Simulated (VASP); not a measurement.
Crystal: SnH2.

```xyz
3
Lattice="3.0684 0.0000 0.0000 -1.5342 2.6573 0.0000 0.0000 0.0000 5.0014" Properties=species:S:1:pos:R:3 pbc="T T T"
Sn    0.0000    0.0000    0.0000
H     0.0000    1.7716    1.1653
H     1.5342    0.8858    3.8361
```

```yaml
Program: VASP 6.6.1
Task: relaxation of cell and atoms
Functional: PBE
Potentials_or_basis: VASP PAW PBE potentials, release 64 (Sn_d, H)
Cutoff: 500 eV
k_mesh: 5 × 5 × 3
Occupations: gaussian, width 0.15 eV
Spin: no spin polarisation
```

At the start: pressure 14.8 GPa; volume 13.59 Å³/atom.

Task: Where does the relaxation end?

Result: Over 12 steps the energy falls by 361.0 meV/atom and the volume is 13.31 Å³/atom (-2.1 %); space group P-3m1 (No. 164, to 0.05 Å).

Step by step:
```
step  energy change (eV)  largest force (eV/Å)  pressure (GPa)  volume (Å³)
   1              0.0000                0.1199           14.85        40.78
   2             -0.6635                0.5648           -0.27        48.48
   3             -0.6952                0.5474           -1.22        50.16
   4             -0.7183                0.5903           -2.07        53.58
   5             -0.8058                0.5306           -2.03        52.27
   6             -0.9886                0.2584           -2.25        48.15
   7             -1.0136                0.2258           -1.12        39.16
   8             -1.0517                0.0052           -2.39        43.51
   9             -1.0701                0.1596            1.13        39.87
  10             -1.0744                0.1059           -0.10        40.89
  11             -1.0771                0.0945           -0.08        40.65
  12             -1.0831                0.0606           -0.03        39.94
```

Final structure:
```
CELL_PARAMETERS angstrom
3.57446 0.00000 0.00000
-1.78723 3.09557 0.00000
0.00000 0.00000 3.60929
ATOMIC_POSITIONS crystal
Sn 0.00000 0.00000 0.00000
H 0.33333 0.66667 0.19681
H 0.66667 0.33333 0.80319
```

Caveat: the k points lie up to 0.58 Å⁻¹ apart in the final cell; the relaxation stopped at a loose force limit of 0.08 eV/Å, so its end isn't a converged minimum.

Run time: the PBE cell relaxation behind this (3 atoms in its input) needed 2.2 min (wall time) on one MPI rank of Intel Xeon 8259CL. The command was `mpirun -np 1 vasp_std > vasp.out`. The host was shared with other jobs.
